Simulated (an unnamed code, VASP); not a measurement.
## One calculation of BPtF6, two programs

Contents of INCAR:

```
SYSTEM = BPtF6
PREC     = Accurate       ! precision mode
ENCUT    = 600            ! plane-wave cutoff, eV
EDIFF    = 1E-6           ! SCF threshold, eV
ISMEAR   = -1             ! smearing method
SIGMA    = 0.0476         ! smearing width, eV
LREAL    = .FALSE.        ! projectors in reciprocal space
LASPH    = .TRUE.         ! aspherical terms in the spheres
NELM     = 100            ! most SCF steps
ALGO     = Normal         ! electronic algorithm
ISIF     = 3              ! what is computed and relaxed
LWAVE    = .FALSE.        ! write WAVECAR
LCHARG   = .FALSE.        ! write CHGCAR
GGA      = PE             ! functional
IBRION   = 2              ! ionic algorithm
NSW      = 60             ! ionic steps
EDIFFG   = -0.01          ! ionic threshold
```

KPOINTS

```
regular mesh
0
G
  5 5 5
  0 0 0
```

The input POSCAR:

```
BPtF6
1.0
    4.9025950000      0.0000000000      0.0000000000
   -2.4512970000      4.2457760000      0.0000000000
   -2.4512970000      1.4152590000      4.5346510000
B F Pt
1 6 1
Direct
    0.5000000000      0.5000000000      0.5000000000
    0.2420000000      0.1180000000      0.7510000000
    0.8820000000      0.3730000000      0.7510000000
    0.6270000000      0.7580000000      0.7510000000
    0.7580000000      0.8820000000      0.2490000000
    0.1180000000      0.6270000000      0.2490000000
    0.3730000000      0.2420000000      0.2490000000
    0.0000000000      0.0000000000      0.0000000000
```

Input for the unnamed code:

```yaml
crystal:
  lattice:
    - [4.902595, 0.0, 0.0]
    - [-2.451297, 4.245776, 0.0]
    - [-2.451297, 1.415259, 4.534651]
  atoms:
    - { symbol: B, position: [0.5, 0.5, 0.5] }
    - { symbol: F, position: [0.242, 0.118, 0.751] }
    - { symbol: F, position: [0.882, 0.373, 0.751] }
    - { symbol: F, position: [0.627, 0.758, 0.751] }
    - { symbol: F, position: [0.758, 0.882, 0.249] }
    - { symbol: F, position: [0.118, 0.627, 0.249] }
    - { symbol: F, position: [0.373, 0.242, 0.249] }
    - { symbol: Pt, position: [0.0, 0.0, 0.0] }
  symmetry: { tolerance: 0.0003 }
kpoints:
  mp_grid: { grid: [5, 5, 5], shift: [0, 0, 0] }
magnetization:
  spin_polarized: false
scf:
  occupations: { method: fermi_dirac, width: 0.0476 }
  n_extra_bands: 1
  lower_state_search: "off"
hamiltonian:
  pseudopotentials: { kind: paw }
  xc: pbe
basis:
  ecutwfc: 420
output:
  forces: true
  stress: true
  eigenvalues: true
relax:
  max_steps: 40
  cell: {}
```

Alike in both runs: task relaxation of cell and atoms; functional PBE; k mesh 5 × 5 × 5; occupations fermi-dirac, width 0.0476 eV; no spin polarisation.

```csv
,VASP,unnamed code
version,VASP 6.6.1,unnamed code
potentials or method,"VASP PAW PBE potentials, release 64 (B, F, Pt)",PAW plane waves
plane-wave cutoff (eV),600,420
valence electrons in the cell,55,63
```

The unnamed code gave:

* gap on the k mesh at the Fermi level, each at its own relaxed structure (eV): none
* relaxed volume (Å³/atom): 10.57
* relaxed length of the cell vector where the two differ most in proportion (Å): 4.788

Problem. Which values does VASP return?

Solution. gap on the k mesh at the Fermi level, each at its own relaxed structure (eV): none; relaxed volume (Å³/atom): 10.48; relaxed length of the cell vector where the two differ most in proportion (Å): 4.769.

A gap of «none» marks a metal or a gap that the smearing closes. VASP's potentials hold 55 valence electrons a cell and the unnamed code's 63, so a difference there can come from the potentials and not from the codes. The unnamed code's warnings: structure snapped to symmetry.

Spin-orbit coupling is off throughout.

How long it took:

|  | unnamed code | VASP |
| --- | --- | --- |
| wall time | 50 s | not given |
| run on | 1 thread | 1 core |
| processor | Intel Xeon Platinum 8559C (Emerald Rapids) | AMD EPYC 7R43 (Zen 3) |
| launch command | `dft run input.yaml --threads 1 --pin off --max-ram 2560MiB --backend cpu --events-out ev --progress --plain --runs-dir out` | `mpirun -np 1 vasp_std > vasp.out` |

Each run was timed once on a shared host, so it is rough. The unnamed code's time covers its whole relaxation, of 15 steps. The unnamed code was a development build. These times show the scale of the cost.
